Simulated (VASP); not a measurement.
Y: relaxation of cell and atoms with r2SCAN

Crystal: Y.

```
Y
1.0
     3.64740    0.00000    0.00000
    -1.82370    3.15874    0.00000
     0.00000    0.00000    5.73060
Y
2
Direct
  0.66667 0.33333 0.75000
  0.33333 0.66667 0.25000
```

```
Program                : VASP 6.6.1
Task                   : relaxation of cell and atoms
Functional             : r2SCAN
Potentials or basis    : VASP PAW PBE potentials, release 64 (Y_sv)
Cutoff                 : 600 eV
k mesh                 : 8 × 8 × 5
Occupations            : fermi-dirac, width 0.05 eV
Spin                   : no spin polarisation
Target pressure        : 10 GPa
Dipole correction      : no
Further INCAR settings : ALGO = Normal; EDIFF = 1e-06; IBRION = 2; EDIFFG = -0.01; NSW = 60; ISIF = 3
```

- Relaxed volume: 27.70 Å³/atom
- Relaxed cell: a = 3.449 Å, b = 3.449 Å, c = 5.376 Å, α = 90.00°, β = 90.00°, γ = 120.00°
- Space group after relaxing (to 0.1 Å): P6_3/mmc (No. 194)
- Energy change on relaxing (the run minimises the enthalpy): +164.1 meV/atom
- Ionic steps: 10
- Pressure after relaxing: 10.0 GPa
- Band gap on the k mesh: zero (bands 11 and 12 overlap by 1.93 eV)

Step by step:
```tsv
step	energy change (eV)	largest force (eV/Å)	pressure (GPa)	volume (Å³)
1	0.0000	0.0000	0.75	66.02
2	0.8443	0.0000	18.37	49.43
3	0.3235	0.0000	9.93	55.47
4	0.3359	0.0000	10.21	55.27
5	0.3192	0.0000	9.85	55.54
6	0.3265	0.0000	9.95	55.42
7	0.3274	0.0000	10.00	55.40
8	0.3270	0.0000	9.97	55.41
9	0.3274	0.0000	10.00	55.40
10	0.3281	0.0000	10.03	55.39
```

Final structure:
```cif
data_structure
_symmetry_space_group_name_H-M 'P 1'
_symmetry_Int_Tables_number 1
_cell_length_a 3.4493
_cell_length_b 3.4493
_cell_length_c 5.3760
_cell_angle_alpha 90.000
_cell_angle_beta 90.000
_cell_angle_gamma 120.000
_cell_volume 55.39
loop_
_atom_site_label
_atom_site_type_symbol
_atom_site_fract_x
_atom_site_fract_y
_atom_site_fract_z
_atom_site_occupancy
Y1 Y 0.66667 0.33333 0.75000 1
Y2 Y 0.33333 0.66667 0.25000 1
```

Levels at points of the mesh, in eV from the Fermi level:
| k point | band 8 | band 9 | band 10 | band 11 | band 12 | band 13 | band 14 | band 15 |
| --- | --- | --- | --- | --- | --- | --- | --- | --- |
| (0.00, 0.00, 0.00) | -22.60 | -5.08 | -2.15 | 1.49 | 2.12 | 2.12 | 2.62 | 2.97 |
| (0.50, 0.00, 0.00) | -22.74 | -1.72 | -1.57 | -1.12 | 0.16 | 1.78 | 1.90 | 2.71 |

Wall time 17 min on 1 thread of Intel(R) Xeon(R) Platinum 8259CL CPU @ 2.50GHz (Skylake/Cascade Lake) (shared host), peak memory 0.26 GiB.

Caveat: the cell is relaxed towards a set pressure, so the run minimises the enthalpy, not the energy; the volume moved by over 15 % at a fixed basis, so the end points are rough; the PAW data sets were made with another functional, which shifts forces and pressure a little.
